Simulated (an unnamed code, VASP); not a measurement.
## Re: VASP beside the unnamed code

```
CELL_PARAMETERS angstrom
2.76080 0.00000 0.00000
-1.38040 2.39092 0.00000
0.00000 0.00000 4.45820
ATOMIC_POSITIONS crystal
Re 0.33333 0.66667 0.25000
Re 0.66667 0.33333 0.75000
```

Alike in both runs: task relaxation of cell and atoms; functional PBEsol; k mesh 18 × 18 × 10; occupations gaussian, width 0.1 eV; no spin polarisation.

```csv
,VASP,unnamed code
version,VASP 6.6.1,unnamed code
potentials or method,"VASP PAW PBE potentials, release 64 (Re)","scalar-relativistic, plane waves, PAW"
plane-wave cutoff (eV),600,420
valence electrons in the cell,14,30
```

VASP gave:

```
gap on the k mesh at the Fermi level, each at its own relaxed structure (eV)  : none
relaxed volume (Å³/atom)                                                      : 14.56
relaxed length of the cell vector where the two differ most in proportion (Å) : 2.751
```

What did the unnamed code give for the same quantities?

gap on the k mesh at the Fermi level, each at its own relaxed structure (eV): none; relaxed volume (Å³/atom): 14.55; relaxed length of the cell vector where the two differ most in proportion (Å): 2.750.

VASP's potentials were made for PBE, not for PBEsol. A gap of «none» marks a metal or a gap that the smearing closes. VASP's potentials hold 14 valence electrons a cell and the unnamed code's 30, so a difference there can come from the potentials and not from the codes.

Spin-orbit coupling is off throughout.

Run times:

- unnamed code: 29 s of wall time on 1 thread of an Intel Xeon at 2.7 GHz, started by `dft run input.yaml --threads 1 --pin off --max-ram 3072MiB --backend cpu --events-out ev --progress --plain --runs-dir out`.

Each run was timed once on a host shared with other jobs, which can slow it. The unnamed code's time covers its whole relaxation, of 5 steps. The unnamed code was a development build.
